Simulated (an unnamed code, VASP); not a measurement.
**CaO in VASP and in the unnamed code**

INCAR

```
PREC = Accurate ; ENCUT = 520
EDIFF = 1E-6 ; ISMEAR = 0
SIGMA = 0.01 ; LREAL = False
LASPH = True ; NELM = 100
ALGO = Normal ; ISIF = 2
LWAVE = False ; LCHARG = False
GGA = PS ; NBANDS = 15
```

KPOINTS

```
Automatic mesh
0
Gamma
  6 6 6
```

Contents of POSCAR:

```
CaO
1.0
    0.0000000000      2.3975473901      2.3975473901
    2.3975473901      0.0000000000      2.3975473901
    2.3975473901      2.3975473901      0.0000000000
Ca O
1 1
Direct
    0.0000000000      0.0000000000      0.0000000000
    0.5000000000      0.5000000000      0.5000000000
```

Input for the unnamed code:

```yaml
crystal:
  lattice:
    - [0.0, 2.3975473901, 2.3975473901]
    - [2.3975473901, 0.0, 2.3975473901]
    - [2.3975473901, 2.3975473901, 0.0]
  atoms:
    - { symbol: Ca, position: [0.0, 0.0, 0.0] }
    - { symbol: O, position: [0.5, 0.5, 0.5] }
kpoints:
  mp_grid: { grid: [6, 6, 6] }
hamiltonian:
  xc: pbesol
scf:
  occupations: { method: fixed }
  n_extra_bands: 4
output:
  forces: true
  stress: true
  eigenvalues: true
```

Alike in both runs: task single point; functional PBEsol; k mesh 6 × 6 × 6; no spin polarisation.

```csv
,VASP,unnamed code
version,VASP 6.6.1,unnamed code
potentials or method,"VASP PAW PBE potentials, release 64 (Ca_sv, O)","plane waves, PAW"
plane-wave cutoff (eV),520,420
occupations,"gaussian, width 0.01 eV",fixed
valence electrons in the cell,16,16
```

```tsv
	VASP	unnamed code	unnamed code less VASP
gap on the k mesh at the Fermi level (eV)	3.53	3.55	+0.022
pressure (GPa)	-1.4	-2.0	-0.57
```

VASP's potentials were made for PBE, not for PBEsol.

Time and hardware:

- unnamed code: 0.57 s of wall time on 4 threads of an Arm Neoverse N1, started by `dft run input.yaml --threads 4 --pin off --max-ram 3686MiB --backend cpu --events-out ev --progress --plain --runs-dir out`.

Each run was timed once on a host shared with other jobs, which can slow it. A run may also have computed things that aren't shown. The unnamed code was a development build.
